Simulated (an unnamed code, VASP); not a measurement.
**KF in VASP and in the unnamed code**

File INCAR:

```
PREC     = Accurate       # precision mode
ENCUT    = 520            # plane-wave cutoff, eV
EDIFF    = 1E-7           # SCF threshold, eV
ISMEAR   = 0              # smearing method
SIGMA    = 0.05           # smearing width, eV
LREAL    = False          # projectors in reciprocal space
LASPH    = True           # aspherical terms in the spheres
NELM     = 80             # most SCF steps
ALGO     = Normal         # electronic algorithm
ISIF     = 2              # what is computed and relaxed
LWAVE    = False          # write WAVECAR
LCHARG   = False          # write CHGCAR
GGA      = PE             # functional
NBANDS   = 15             # bands
```

File KPOINTS:

```
Automatic mesh
0
Gamma
  8 8 8
```

File POSCAR:

```
KF
1.0
    0.0000000000      2.7105354767      2.9138256375
    2.6156667350      0.0000000000      2.9138256375
    2.6156667350      2.7105354767      0.0000000000
K F
1 1
Direct
    0.0000000000      0.0000000000      0.0000000000
    0.5000000000      0.5000000000      0.5000000000
```

Input for the unnamed code:

```yaml
crystal:
  lattice:
    - [0.0, 2.7105354767, 2.9138256375]
    - [2.615666735, 0.0, 2.9138256375]
    - [2.615666735, 2.7105354767, 0.0]
  atoms:
    - { symbol: K, position: [0.0, 0.0, 0.0] }
    - { symbol: F, position: [0.5, 0.5, 0.5] }
basis:
  ecutwfc: 520.0
kpoints:
  mp_grid: { grid: [8, 8, 8] }
hamiltonian:
  xc: pbe
scf:
  occupations: { method: gaussian, width: 0.05 }
output:
  forces: true
  stress: true
  eigenvalues: true
```

Change from the starting cell: normal strain along x -0.0350, normal strain along z +0.0750.

Alike in both runs: task single point; functional PBE; k mesh 8 × 8 × 8; occupations gaussian, width 0.05 eV; no spin polarisation.

|  | VASP | unnamed code |
| --- | --- | --- |
| version | VASP 6.6.1 | unnamed code |
| potentials or method | VASP PAW PBE potentials, release 64 (K_sv, F) | scalar-relativistic, plane waves, PAW |
| plane-wave cutoff (eV) | 520 | 520 |
| valence electrons in the cell | 16 | 16 |

```tsv
	VASP	unnamed code	unnamed code less VASP
gap on the k mesh at the Fermi level (eV)	5.68	5.69	+0.015
least direct gap on the mesh (eV)	5.68	5.69	+0.015
pressure (GPa)	-0.4	-0.4	0.00
traceless stress, the component that is largest in VASP (GPa)	-1.99	-1.90	+0.090
```

Cost of the runs:

|  | VASP | unnamed code |
| --- | --- | --- |
| wall time | not given | 1.6 s |
| run on | 1 core | 1 thread |
| processor | Intel Xeon 6975P-C (Granite Rapids) | Intel Xeon 6975P-C (Granite Rapids) |
| launch command | `mpirun -np 1 vasp_std > vasp.out` | `dft run input.yaml --threads 1 --pin off --max-ram 2048MiB --backend cpu --events-out ev --progress --plain --runs-dir out` |

Each time is that of a single run on a shared host, so it is rough. A time includes anything else that the run computed. The unnamed code was a development build.
